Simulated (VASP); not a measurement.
# Rh (Fm-3m) in VASP: single point with PBEsol

Aim: the single point of Rh with PBEsol.

Everything below comes from runs of VASP 6.6.1. Logs are shortened: lines on timing, memory, paths and dates and some standing lists are left out, and cuts for length are marked.

**1. The cell of the first run**

The structure is cubic, space group Fm-3m (No. 225). The conventional cell has a = 3.780 Å, b = 3.780 Å, c = 3.780 Å, α = 90.00°, β = 90.00°, γ = 90.00°. Rh (site symmetry m-3m) has 12 Rh at 2.67 Å within 3.5 Å.

**2. Single point, PBEsol**

Input file INCAR:

```
SYSTEM = Rh
ALGO = Normal
EDIFF = 1E-6
ENCUT = 500
GGA = PS
GGA_COMPAT = .False.
ISIF = 2
ISMEAR = 0
LASPH = .True.
LCHARG = .True.
LELF = .True.
LREAL = .False.
LVHAR = .True.
LWAVE = .False.
NBANDS = 14
NELM = 120
PREC = Accurate
SIGMA = 0.1
```

Input file KPOINTS:

```
k-points
0
Gamma
  18 18 18
  0 0 0
```

Input file POSCAR:

```
Rh
1.0
    0.0000000000      1.8900863205      1.8900863205
    1.8900863205      0.0000000000      1.8900863205
    1.8900863205      1.8900863205      0.0000000000
Rh
1
Direct
    0.0000000000      0.0000000000      0.0000000000
```

Potentials or basis: VASP PAW PBE potentials, release 64 (Rh_pv).

On the command line:

```bash
$ cat potpaw_PBE.64/Rh_pv/POTCAR > POTCAR
$ mpirun -np 1 vasp_std > vasp.out
```

OUTCAR:

```text
SYSTEM = Rh
   EDIFF = 1E-6
   ENCUT = 500
   GGA = PS
   ISIF = 2
   ISMEAR = 0
   LASPH = .True.
   LREAL = .False.
   NELM = 120
   PREC = Accurate

 ion  position               nearest neighbor table
   1  0.000  0.000  0.000-

  LATTYP: Found a face centered cubic cell.
 ALAT       =     3.7801726410

  Lattice vectors:

 A1 = (   0.0000000000,   1.8900863205,   1.8900863205)
 A2 = (   1.8900863205,   0.0000000000,   1.8900863205)
 A3 = (   1.8900863205,   1.8900863205,   0.0000000000)

Analysis of symmetry for initial positions (statically):
=====================================================================
 Subroutine PRICEL returns:
 Original cell was already a primitive cell.

 Routine SETGRP: Setting up the symmetry group for a
 face centered cubic supercell.

 Subroutine GETGRP returns: Found 48 space group operations
 (whereof 48 operations were pure point group operations)
 out of a pool of 48 trial point group operations.

The static configuration has the point symmetry O_h .

Analysis of symmetry for dynamics (positions and initial velocities):
=====================================================================
 Subroutine PRICEL returns:
 Original cell was already a primitive cell.

 Routine SETGRP: Setting up the symmetry group for a
 face centered cubic supercell.

 Subroutine GETGRP returns: Found 48 space group operations
 (whereof 48 operations were pure point group operations)
 out of a pool of 48 trial point group operations.

The dynamic configuration has the point symmetry O_h .

 Subroutine INISYM returns: Found 48 space group operations
 (whereof 48 operations are pure point group operations),
 and found     1 'primitive' translations

----------------------------------------------------------------------------------------

                                     Primitive cell

  volume of cell :      13.5044

  direct lattice vectors                    reciprocal lattice vectors
     0.000000000  1.890086321  1.890086321    -0.264538183  0.264538183  0.264538183
     1.890086321  0.000000000  1.890086321     0.264538183 -0.264538183  0.264538183
     1.890086321  1.890086321  0.000000000     0.264538183  0.264538183 -0.264538183

  length of vectors
     2.672985709  2.672985709  2.672985709     0.458193573  0.458193573  0.458193573

  position of ions in fractional coordinates (direct lattice)
     0.000000000  0.000000000  0.000000000

  ion indices of the primitive-cell ions
   primitive index   ion index
                 1           1

----------------------------------------------------------------------------------------

 KPOINTS: k-points

Automatic generation of k-mesh.
 Grid dimensions read from file:
 generate k-points for:   18   18   18

 Generating k-lattice:

  Cartesian coordinates                     Fractional coordinates (reciprocal lattice)
    -0.014696566  0.014696566  0.014696566     0.055555556  0.000000000  0.000000000
     0.014696566 -0.014696566  0.014696566     0.000000000  0.055555556  0.000000000
     0.014696566  0.014696566 -0.014696566     0.000000000  0.000000000  0.055555556

  Length of vectors
     0.025455198  0.025455198  0.025455198

  Shift w.r.t. Gamma in fractional coordinates (k-lattice)
     0.000000000  0.000000000  0.000000000

 Subroutine IBZKPT returns following result:
 ===========================================

 Found    195 irreducible k-points:

 Following reciprocal coordinates:
            Coordinates               Weight
  0.000000  0.000000  0.000000      1.000000
  0.055556  0.000000  0.000000      8.000000
  0.111111  0.000000  0.000000      8.000000
  0.166667  0.000000  0.000000      8.000000
  0.222222  0.000000  0.000000      8.000000
  0.277778  0.000000  0.000000      8.000000
[... 16 lines left out ...]
 -0.277778  0.055556  0.000000     24.000000
 -0.222222  0.055556  0.000000     24.000000
 [... further k-points ...]
   k-points           NKPTS =    195   k-points in BZ     NKDIM =    195   number of bands    NBANDS=     14
   number of dos      NEDOS =    301   number of ions     NIONS =      1
   total plane-waves  NPLWV =   8000
   dimension x,y,z NGX =    20 NGY =   20 NGZ =   20
   dimension x,y,z NGXF=    40 NGYF=   40 NGZF=   40
   ions per type =               1
   NGX,Y,Z   is equivalent  to a cutoff of  12.44, 12.44, 12.44 a.u.
   NGXF,Y,Z  is equivalent  to a cutoff of  24.88, 24.88, 24.88 a.u.
 SYSTEM =  Rh
   PREC   = accura    normal or accurate (medium, high low for compatibility)
   ISTART =      0    job   : 0-new  1-cont  2-samecut
   ICHARG =      2    charge: 1-file 2-atom 10-const
   ISPIN  =      1    spin polarized calculation?
   LNONCOLLINEAR =      F non collinear calculations
   LSORBIT =      F    spin-orbit coupling
   LASPH  =      T    aspherical Exc in radial PAW
   ENCUT  =  500.0 eV  36.75 Ry    6.06 a.u.   4.87  4.87  4.87*2*pi/ulx,y,z
   NELM   =    120;   NELMIN=  2; NELMDL= -5     # of ELM steps
   EDIFF  = 0.1E-05   stopping-criterion for ELM
   LREAL  =      F    real-space projection
   EDIFFG = 0.1E-04   stopping-criterion for IOM
   NSW    =      0    number of steps for IOM
   IBRION =     -1    ionic relax: 0-MD 1-quasi-New 2-CG
   NFREE  =      0    steps in history (QN), initial steepest desc. (CG)
   ISIF   =      2    stress and relaxation
   ISYM   =      2    0-nonsym 1-usesym 2-fastsym
   POTIM  = 0.5000    time-step for ionic-motion
   TEBEG  =    0.0;   TEEND  =   0.0 temperature during run
   PSTRESS=    0.0 pullay stress
   NELECT =      15.0000    total number of electrons
   NUPDOWN=      -1.0000    fix difference up-down
   EMIN   =  10.00;   EMAX   =-10.00  energy-range for DOS
   EFERMI =   0.00;   METHOD = LEGACY
   ISMEAR =     0;   SIGMA  =   0.10  broadening in eV -4-tet -1-fermi 0-gaus
   EFERMI_NEDOS =   21; number of points for ismear=-14 and -15
   IALGO  =     38    algorithm
   IMIX   =      4    mixing-type and parameters
     AMIX     =   0.40;   BMIX     =  1.00
     AMIX_MAG =   1.60;   BMIX_MAG =  1.00
  volume/ion in A,a.u.               =      13.50        91.13
  Fermi-wavevector in a.u.,A,eV,Ry     =   1.695432  3.203901 39.109789  2.874488
  Thomas-Fermi vector in A             =   2.776477
   LORBIT       =      0    0 simple, 1 ext, 2 COOP (PROOUT), +10 PAW based schemes
   GGA     = PS    functional components
   LHFCALC =     F    Hartree Fock is set to
   AEXX    =    0.0000 exact exchange contribution
   IVDW    =     0    specifies the selected vdW correction
   LEPSILON=     F    determine dielectric tensor
   LRPA    =     F    only Hartree local field effects (RPA)
 non-spin polarized calculation
 Gauss-broadening in eV      SIGMA  =   0.10
  energy-cutoff  :      500.00
  volume of cell :       13.50
 maximum number of plane-waves:       351
   NGX =  9   NGY =  9   NGZ =  9

 number of electron      15.0000006 magnetization

 Free energy of the ion-electron system (eV)
  ---------------------------------------------------
  ext. energy  EPLUGINS =         0.00000000
  ---------------------------------------------------
  free energy    TOTEN  =        -8.14113415 eV

  energy without entropy =       -8.13454324  energy(sigma->0) =       -8.13783870

 E-fermi :  12.0945     XC(G=0): -14.3347

 val. band max:       12.0878028100   @ k =   0.5000   0.2222   0.1111
 cond. band min:      12.0974081894   @ k =   0.5000   0.3889   0.0556
 fundamental gap:      0.0096053794
 Fermi energy:        12.0945227900

 k-point     1 :       0.0000    0.0000    0.0000
  band No.  band energies     occupation
      1     -34.2832      2.00000
      2     -34.2832      2.00000
      3     -34.2832      2.00000
      4       3.8995      2.00000
      5       8.9016      2.00000
      6       8.9016      2.00000
      7       8.9016      2.00000
      8      11.0739      2.00000
      9      11.0739      2.00000
     10      28.0070      0.00000
     11      32.3916      0.00000
     12      33.5597      0.00000
     13      33.5597      0.00000
     14      33.5597      0.00000

 k-point     2 :       0.0556    0.0000    0.0000
  band No.  band energies     occupation
      1     -34.3077      2.00000
      2     -34.2865      2.00000
      3     -34.2865      2.00000
      4       4.0266      2.00000
      5       8.8437      2.00000
      6       8.9520      2.00000
      7       8.9520      2.00000
      8      11.0449      2.00000
      9      11.0449      2.00000
     10      28.1958      0.00000
     11      32.3885      0.00000
     12      32.8599      0.00000
     13      33.7482      0.00000
     14      33.7482      0.00000

 k-point     3 :       0.1111    0.0000    0.0000
  band No.  band energies     occupation
      1     -34.3780      2.00000
      2     -34.2959      2.00000
      3     -34.2959      2.00000
      4       4.3910      2.00000
      5       8.6990      2.00000
      6       9.0838      2.00000
      7       9.0838      2.00000
      8      10.9822      2.00000
      9      10.9822      2.00000
     10      28.7025      0.00000
     11      31.3942      0.00000
     12      32.3958      0.00000
     13      34.2954      0.00000
     14      34.2954      0.00000
[... 324 lines left out ...]
 k-point    23 :      -0.2778    0.0556    0.0000
  band No.  band energies     occupation
      1     -34.7928      2.00000
      2     -34.3796      2.00000
      3     -34.3453      2.00000
      4       6.0203      2.00000
      5       9.0345      2.00000
      6       9.2549      2.00000
      7       9.2566      2.00000
      8      11.2493      2.00000
      9      12.0334      1.61243
     10      25.8854      0.00000
     11      29.3526      0.00000
     12      32.3932      0.00000
     13      34.9004      0.00000
     14      37.3010      0.00000

 k-point    24 :      -0.2222    0.0556    0.0000
  band No.  band energies     occupation
      1     -34.6620      2.00000
      2     -34.3603      2.00000
      3     -34.3262      2.00000
      4       5.7608      2.00000
      5       8.5412      2.00000
      6       9.3065      2.00000
      7       9.3613      2.00000
      8      10.8664      2.00000
      9      11.5715      2.00000
     10      27.6180      0.00000
     11      29.8084      0.00000
     12      32.3934      0.00000
     13      35.1397      0.00000
     14      36.9692      0.00000

 [... further k-points ...]

------------------------ aborting loop because EDIFF is reached ----------------------------------------

  FORCE on cell =-STRESS in cart. coord.  units (eV):
  Direction    XX          YY          ZZ          XY          YZ          ZX
  --------------------------------------------------------------------------------------
  -------------------------------------------------------------------------------------
  Total       -0.0068815     -0.0068815     -0.0068815      0.0000000      0.0000000      0.0000000
  in kB       -0.8164282     -0.8164282     -0.8164282      0.0000000      0.0000000      0.0000000
  external PRESSURE =      -0.8164282 kB  Pullay stress =       0.0000000 kB

 VOLUME and BASIS-vectors are now :
 -----------------------------------------------------------------------------
  energy-cutoff  :      500.00
  volume of cell :       13.50
      direct lattice vectors                 reciprocal lattice vectors
     0.000000000  1.890086321  1.890086321    -0.264538183  0.264538183  0.264538183
     1.890086321  0.000000000  1.890086321     0.264538183 -0.264538183  0.264538183
     1.890086321  1.890086321  0.000000000     0.264538183  0.264538183 -0.264538183

 POSITION                                       TOTAL-FORCE (eV/Angst)
 -----------------------------------------------------------------------------------
      0.00000      0.00000      0.00000         0.000000      0.000000      0.000000
 -----------------------------------------------------------------------------------
    total drift:                                0.000000     -0.000000     -0.000000

  FREE ENERGIE OF THE ION-ELECTRON SYSTEM (eV)
  ---------------------------------------------------
  free  energy   TOTEN  =        -8.1411341474 eV

  energy  without entropy=       -8.1345432436  energy(sigma->0) =       -8.13783870
```

It took 34 s on 1 thread of Intel Xeon (Emerald Rapids), shared host; peak memory 0.15 GiB.

What came out:

```yaml
Free_energy: -8.1411 eV
Pressure: -0.1 GPa
Band_gap_on_the_k_mesh: zero (an odd number of electrons rules out a gap without spin polarisation)
```

Levels at points of the mesh, in eV from the Fermi level:
| k point | band 3 | band 4 | band 5 | band 6 | band 7 | band 8 | band 9 | band 10 | band 11 | band 12 |
| --- | --- | --- | --- | --- | --- | --- | --- | --- | --- | --- |
| (0.00, 0.00, 0.00) | -46.38 | -8.20 | -3.19 | -3.19 | -3.19 | -1.02 | -1.02 | 15.91 | 20.30 | 21.47 |
| (0.50, 0.00, 0.00) | -46.49 | -6.33 | -3.27 | -3.27 | 0.59 | 0.59 | 0.62 | 8.77 | 15.42 | 20.30 |
| (0.50, 0.50, 0.00) | -46.66 | -6.53 | -6.15 | 0.57 | 1.01 | 1.01 | 3.19 | 12.45 | 13.33 | 13.33 |

Caveat: the PAW data sets were made with another functional, which shifts forces and pressure a little.
